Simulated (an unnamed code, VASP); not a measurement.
# Two plane-wave programs on CoSiGe3

```
CELL_PARAMETERS angstrom
3.37893 0.00000 0.00000
0.00000 3.37893 0.00000
0.00000 0.00000 7.64508
ATOMIC_POSITIONS crystal
Co 0.00000 0.00000 0.50000
Si 0.50000 0.50000 0.00000
Ge 0.50000 0.50000 0.33200
Ge 0.50000 0.50000 0.66800
Ge 0.00000 0.00000 0.00000
```

Alike in both runs: functional PBE; k mesh 6 × 6 × 4; occupations gaussian, width 0.1 eV; collinear spin.

The unnamed code relaxed the structure, and its values are those at the end. VASP's run is a single point on that final structure, the one shown.

|  | VASP | unnamed code |
| --- | --- | --- |
| version | VASP 6.6.1 | unnamed code |
| potentials or method | VASP PAW PBE potentials, release 64 (Co, Si, Ge_d) | scalar-relativistic, plane waves, PAW |
| plane-wave cutoff (eV) | 520 | 420 |
| valence electrons in the cell | 55 | 63 |

The unnamed code gave:

| Item | Value |
| --- | --- |
| gap on the k mesh at the Fermi level (eV) | none |
| pressure (GPa) | 0.0 |
| net moment per atom (μB) | 0.15 |
| size of the moment on the site where the two differ most (μB) | 0.78 |

Question: Estimate VASP's values.

Answer: gap on the k mesh at the Fermi level (eV): none; pressure (GPa): -0.2; net moment per atom (μB): 0.14; size of the moment on the site where the two differ most (μB): 0.70.

Site moments also hang on the region over which each program counts them. A gap of «none» marks a metal or a gap that the smearing closes. VASP's potentials hold 55 valence electrons a cell and the unnamed code's 63, so a difference there can come from the potentials and not from the codes.

Time and hardware:

- unnamed code: 7.3 min of wall time on 1 thread of an Intel Xeon at 2.5 GHz (Skylake/Cascade Lake), started by `dft run input.yaml --threads 1 --pin off --max-ram 2560MiB --backend cpu --events-out ev --progress --plain --runs-dir out`.

Each run was timed once on a host shared with other jobs, which can slow it. The unnamed code's time covers its whole relaxation, of 13 steps. The unnamed code was a development build.
